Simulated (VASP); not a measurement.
# W (Im-3m) in VASP: single point with LDA

Aim: the single point of W with LDA.

All numbers are computed with VASP 6.6.1; they aren't measurements. Logs are shortened: lines on timing, memory, paths and dates and some standing lists are left out, and cuts for length are marked.

**1. The cell of the first run**

It takes space group Im-3m (No. 229, cubic). Conventional cell: a = 3.138 Å, b = 3.138 Å, c = 3.138 Å, α = 90.00°, β = 90.00°, γ = 90.00°. Within 3.6 Å of W (site symmetry m-3m) lie 14 W at 2.72 to 3.14 Å.

**2. Single point, LDA**

File INCAR:

```
SYSTEM = W
  PREC = Accurate
  ENCUT = 500
  EDIFF = 1E-6
  ISMEAR = 0
  SIGMA = 0.1
  LREAL = .False.
  LASPH = .True.
  NELM = 120
  ALGO = Normal
  ISIF = 2
  LWAVE = .False.
  LCHARG = .True.
  LELF = .True.
  LVHAR = .True.
  NBANDS = 13
  GGA_COMPAT = .False.
```

File KPOINTS:

```
Automatic mesh
0
Gamma
  8 8 8
  0 0 0
```

File POSCAR:

```
W
1.0
   -1.5689684577      1.5689684577      1.5689684577
    1.5689684577     -1.5689684577      1.5689684577
    1.5689684577      1.5689684577     -1.5689684577
W
1
Direct
    0.0000000000      0.0000000000      0.0000000000
```

Potentials or basis: VASP PAW LDA potentials, release 64 (W_sv).

Command:

```
cat potpaw_LDA.64/W_sv/POTCAR > POTCAR
mpirun -np 1 vasp_std > vasp.out
```

OUTCAR:

```text
SYSTEM = W
   PREC = Accurate
   ENCUT = 500
   EDIFF = 1E-6
   ISMEAR = 0
   LREAL = .False.
   LASPH = .True.
   NELM = 120
   ISIF = 2

 ion  position               nearest neighbor table
   1  0.000  0.000  0.000-

  LATTYP: Found a body centered cubic cell.
 ALAT       =     3.1379369154

  Lattice vectors:

 A1 = (  -1.5689684577,   1.5689684577,   1.5689684577)
 A2 = (   1.5689684577,  -1.5689684577,   1.5689684577)
 A3 = (   1.5689684577,   1.5689684577,  -1.5689684577)

Analysis of symmetry for initial positions (statically):
=====================================================================
 Subroutine PRICEL returns:
 Original cell was already a primitive cell.

 Routine SETGRP: Setting up the symmetry group for a
 body centered cubic supercell.

 Subroutine GETGRP returns: Found 48 space group operations
 (whereof 48 operations were pure point group operations)
 out of a pool of 48 trial point group operations.

The static configuration has the point symmetry O_h .

Analysis of symmetry for dynamics (positions and initial velocities):
=====================================================================
 Subroutine PRICEL returns:
 Original cell was already a primitive cell.

 Routine SETGRP: Setting up the symmetry group for a
 body centered cubic supercell.

 Subroutine GETGRP returns: Found 48 space group operations
 (whereof 48 operations were pure point group operations)
 out of a pool of 48 trial point group operations.

The dynamic configuration has the point symmetry O_h .

 Subroutine INISYM returns: Found 48 space group operations
 (whereof 48 operations are pure point group operations),
 and found     1 'primitive' translations

----------------------------------------------------------------------------------------

                                     Primitive cell

  volume of cell :      15.4491

  direct lattice vectors                    reciprocal lattice vectors
    -1.568968458  1.568968458  1.568968458     0.000000000  0.318680721  0.318680721
     1.568968458 -1.568968458  1.568968458     0.318680721  0.000000000  0.318680721
     1.568968458  1.568968458 -1.568968458     0.318680721  0.318680721  0.000000000

  length of vectors
     2.717533084  2.717533084  2.717533084     0.450682598  0.450682598  0.450682598

  position of ions in fractional coordinates (direct lattice)
     0.000000000  0.000000000  0.000000000

  ion indices of the primitive-cell ions
[... 81 lines left out ...]
   ISYM   =      2    0-nonsym 1-usesym 2-fastsym
   POTIM  = 0.5000    time-step for ionic-motion
   TEBEG  =    0.0;   TEEND  =   0.0 temperature during run
   PSTRESS=    0.0 pullay stress
   NELECT =      14.0000    total number of electrons
   NUPDOWN=      -1.0000    fix difference up-down
   EMIN   =  10.00;   EMAX   =-10.00  energy-range for DOS
   EFERMI =   0.00;   METHOD = LEGACY
   ISMEAR =     0;   SIGMA  =   0.10  broadening in eV -4-tet -1-fermi 0-gaus
   EFERMI_NEDOS =   21; number of points for ismear=-14 and -15
   IALGO  =     38    algorithm
   IMIX   =      4    mixing-type and parameters
     AMIX     =   0.40;   BMIX     =  1.00
     AMIX_MAG =   1.60;   BMIX_MAG =  1.00
  volume/ion in A,a.u.               =      15.45       104.26
  Fermi-wavevector in a.u.,A,eV,Ry     =   1.584224  2.993750 34.147442  2.509766
  Thomas-Fermi vector in A             =   2.683875
   LORBIT       =      0    0 simple, 1 ext, 2 COOP (PROOUT), +10 PAW based schemes
   GGA     = CA    functional components
   LHFCALC =     F    Hartree Fock is set to
   AEXX    =    0.0000 exact exchange contribution
   IVDW    =     0    specifies the selected vdW correction
   LEPSILON=     F    determine dielectric tensor
   LRPA    =     F    only Hartree local field effects (RPA)
 non-spin polarized calculation
 Gauss-broadening in eV      SIGMA  =   0.10
  energy-cutoff  :      500.00
  volume of cell :       15.45
 maximum number of plane-waves:       402
   NGX =  9   NGY =  9   NGZ =  9

 number of electron      14.0000004 magnetization

 Free energy of the ion-electron system (eV)
  ---------------------------------------------------
  ext. energy  EPLUGINS =         0.00000000
  ---------------------------------------------------
  free energy    TOTEN  =       -14.10166823 eV

  energy without entropy =      -14.10166616  energy(sigma->0) =      -14.10166720

 E-fermi :  11.4352     XC(G=0): -13.9756

 val. band max:       11.1439765407   @ k =  -0.3750   0.3750   0.2500
 cond. band min:      11.7156477953   @ k =  -0.2500   0.2500   0.1250
 fundamental gap:      0.5716712546
 Fermi energy:        11.4351562581

 k-point     1 :       0.0000    0.0000    0.0000
  band No.  band energies     occupation
      1     -62.0259      2.00000
      2     -25.7923      2.00000
      3     -25.7923      2.00000
      4     -25.7923      2.00000
      5       2.0140      2.00000
      6      10.3914      2.00000
      7      10.3914      2.00000
      8      10.3914      2.00000
      9      13.9404      0.00000
     10      13.9404      0.00000
     11      26.3306      0.00000
     12      26.3306      0.00000
     13      26.3306      0.00000
[... 354 lines left out ...]
  band No.  band energies     occupation
      1     -61.8336      2.00000
      2     -26.8569      2.00000
      3     -26.4558      2.00000
      4     -26.3248      2.00000
      5       7.0622      2.00000
      6       7.7486      2.00000
      7      11.1440      1.99996
      8      11.9671      0.00000
      9      15.5314      0.00000
     10      16.2751      0.00000
     11      25.8204      0.00000
     12      28.4025      0.00000
     13      29.4664      0.00000

 [... further k-points ...]

------------------------ aborting loop because EDIFF is reached ----------------------------------------

  FORCE on cell =-STRESS in cart. coord.  units (eV):
  Direction    XX          YY          ZZ          XY          YZ          ZX
  --------------------------------------------------------------------------------------
  -------------------------------------------------------------------------------------
  Total        0.1830795      0.1830795      0.1830795      0.0000000     -0.0000000      0.0000000
  in kB       18.9866188     18.9866188     18.9866188      0.0000000     -0.0000000      0.0000000
  external PRESSURE =      18.9866188 kB  Pullay stress =       0.0000000 kB

 VOLUME and BASIS-vectors are now :
 -----------------------------------------------------------------------------
  energy-cutoff  :      500.00
  volume of cell :       15.45
      direct lattice vectors                 reciprocal lattice vectors
    -1.568968458  1.568968458  1.568968458     0.000000000  0.318680721  0.318680721
     1.568968458 -1.568968458  1.568968458     0.318680721  0.000000000  0.318680721
     1.568968458  1.568968458 -1.568968458     0.318680721  0.318680721  0.000000000

 POSITION                                       TOTAL-FORCE (eV/Angst)
 -----------------------------------------------------------------------------------
      0.00000      0.00000      0.00000         0.000000      0.000000     -0.000000
 -----------------------------------------------------------------------------------
    total drift:                                0.000000     -0.000000      0.000000

  FREE ENERGIE OF THE ION-ELECTRON SYSTEM (eV)
  ---------------------------------------------------
  free  energy   TOTEN  =       -14.1016682285 eV

  energy  without entropy=      -14.1016661630  energy(sigma->0) =      -14.10166720
```

OSZICAR:

```text
N       E                     dE             d eps       ncg     rms          rms(c)
DAV:   1     0.831818674730E+02    0.83182E+02   -0.72419E+03   754   0.117E+03
DAV:   2    -0.130755352717E+02   -0.96257E+02   -0.92738E+02   849   0.312E+02
DAV:   3    -0.147546959341E+02   -0.16792E+01   -0.16754E+01   804   0.404E+01
DAV:   4    -0.147614189115E+02   -0.67230E-02   -0.67228E-02   834   0.277E+00
DAV:   5    -0.147614745404E+02   -0.55629E-04   -0.55627E-04   829   0.236E-01    0.221E+01
DAV:   6    -0.142484912618E+02    0.51298E+00   -0.38955E-01   799   0.817E+00    0.895E+00
DAV:   7    -0.141076123999E+02    0.14088E+00   -0.20233E-01   814   0.553E+00    0.554E-01
DAV:   8    -0.141016897751E+02    0.59226E-02   -0.43535E-03   774   0.895E-01    0.798E-02
DAV:   9    -0.141016672479E+02    0.22527E-04   -0.59400E-05   842   0.882E-02    0.566E-02
DAV:  10    -0.141016682557E+02   -0.10078E-05   -0.85309E-06   844   0.410E-02    0.640E-03
DAV:  11    -0.141016682285E+02    0.27279E-07   -0.20466E-07   457   0.549E-03
   1 F= -.14101668E+02 E0= -.14101667E+02  d E =-.206541E-05
```

Wall time 5.5 s (1 thread of Intel Xeon (Emerald Rapids), shared host); peak memory 0.12 GiB.

Results:

| Property | Result |
| --- | --- |
| Free energy | -14.1017 eV |
| Pressure | 1.9 GPa |
| Band gap on the k mesh | zero (bands 7 and 8 overlap by 6.64 eV) |

Caveat: spin-orbit coupling is left out, which moves the levels of the heavy elements.

The gap in the log of VASP goes by the Fermi energy; the results here count the filled bands.